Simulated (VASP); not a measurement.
PrScO:

```
Pr Sc O
1.0
    -3.74596   -0.03443   -0.04245
    -0.04820    0.00696   -4.17471
    -0.06885   -7.54777    0.01226
Pr Sc O
2 2 2
Cartesian
  -3.7064 -3.8452 -2.0716
  -0.1448 0.0169 -2.0078
  -1.9359 -5.7140 -0.0355
  -1.7775 -1.8698 -0.0624
  -1.9529 -5.7185 -2.1716
  -1.9889 -1.8282 -2.0973
```

| Item | Value |
| --- | --- |
| Program | VASP 6.6.1 |
| Task | relaxation of cell and atoms |
| Functional | PBE |
| Potentials or basis | VASP PAW PBE potentials, release 64 (Pr_3, Sc_sv, O), 4f in core |
| Cutoff | 600 eV |
| k mesh | 6 × 6 × 4 |
| Occupations | gaussian, width 0.2 eV |
| Spin | no spin polarisation |

At the start: pressure 0.8 GPa; volume 19.67 Å³/atom.

Question: Where does the relaxation end?

Answer: Over 12 steps the energy falls by 49.3 meV/atom and the volume is 19.49 Å³/atom (-0.9 %); space group P1 (No. 1, to 0.1 Å) before, P4/mmm (No. 123, to 0.1 Å).

The path:
| step | energy change (eV) | largest force (eV/Å) | pressure (GPa) | volume (Å³) |
| --- | --- | --- | --- | --- |
| 1 | 0.0000 | 1.2500 | 0.79 | 118.01 |
| 2 | -0.1859 | 0.5687 | -1.57 | 119.63 |
| 3 | -0.2049 | 0.4085 | -2.34 | 120.31 |
| 4 | -0.2625 | 0.3355 | 1.20 | 115.54 |
| 5 | -0.2635 | 0.3386 | 0.78 | 116.05 |
| 6 | -0.2874 | 0.2130 | 0.37 | 116.48 |
| 7 | -0.2916 | 0.1417 | 0.16 | 116.75 |
| 8 | -0.2942 | 0.0765 | -0.17 | 117.17 |
| 9 | -0.2945 | 0.0436 | -0.34 | 117.39 |
| 10 | -0.2952 | 0.0368 | 0.20 | 116.75 |
| 11 | -0.2954 | 0.0295 | 0.03 | 116.96 |
| 12 | -0.2956 | 0.0158 | 0.02 | 116.94 |

Final structure:
```
Pr Sc O
1.0
    -3.71123    0.00004   -0.00017
     0.00033    0.00015   -4.24418
     0.00060   -7.42429    0.00028
Pr Sc O
2 2 2
Direct
  0.99993 0.50005 0.49999
  0.00057 0.50012 0.00001
  0.49986 0.00044 0.75015
  0.49976 0.99950 0.24981
  0.49992 0.50045 0.75007
  0.49995 0.49944 0.24998
```

Caveat: the run has no spin polarisation.

Cost: the PBE cell relaxation behind this (6 atoms in its input) took 53 min (wall time) on one MPI rank of Intel Xeon Platinum 8488C (Sapphire Rapids). Command: `mpirun -np 1 vasp_std > vasp.out`. The host was shared with other jobs, which can slow a run.
